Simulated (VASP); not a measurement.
BAs, 2 atoms in the cell. It takes space group F-43m (No. 216, cubic). Conventional cell: a = 4.732 Å, b = 4.732 Å, c = 4.732 Å, α = 90.00°, β = 90.00°, γ = 90.00°. Within 2.7 Å of B (site symmetry -43m) lie 4 As at 2.05 Å. Within 2.7 Å of As (site symmetry -43m) lie 4 B at 2.05 Å. 

```yaml
Program: VASP 6.6.1
Task: vibrations by perturbation theory
Functional: LDA
Potentials_or_basis: VASP PAW LDA potentials, release 64 (B, As)
Cutoff: 500 eV
k_mesh: 12 × 12 × 12
Occupations: gaussian, width 0.01 eV
Spin: no spin polarisation
Dipole_correction: no
Further_INCAR_settings: ALGO = Normal; EDIFF = 1e-08; NBANDS = 11; IBRION = 8; NSW = 1
```

Potentials or basis: VASP PAW LDA potentials, release 64 (B, As).

Command:

```sh
$ cat potpaw_LDA.64/B/POTCAR potpaw_LDA.64/As/POTCAR > POTCAR
$ mpirun -np 1 vasp_std > vasp.out
```

Hardware: 1 thread of Intel(R) Xeon(R) Processor (Emerald Rapids), on a shared host.

How long does it take, and how much memory?

Run time: 4.2 min on 1 thread of Intel(R) Xeon(R) Processor (Emerald Rapids), on a shared host, peak memory 0.31 GiB. Counts: scf iterations 112, k points 72.
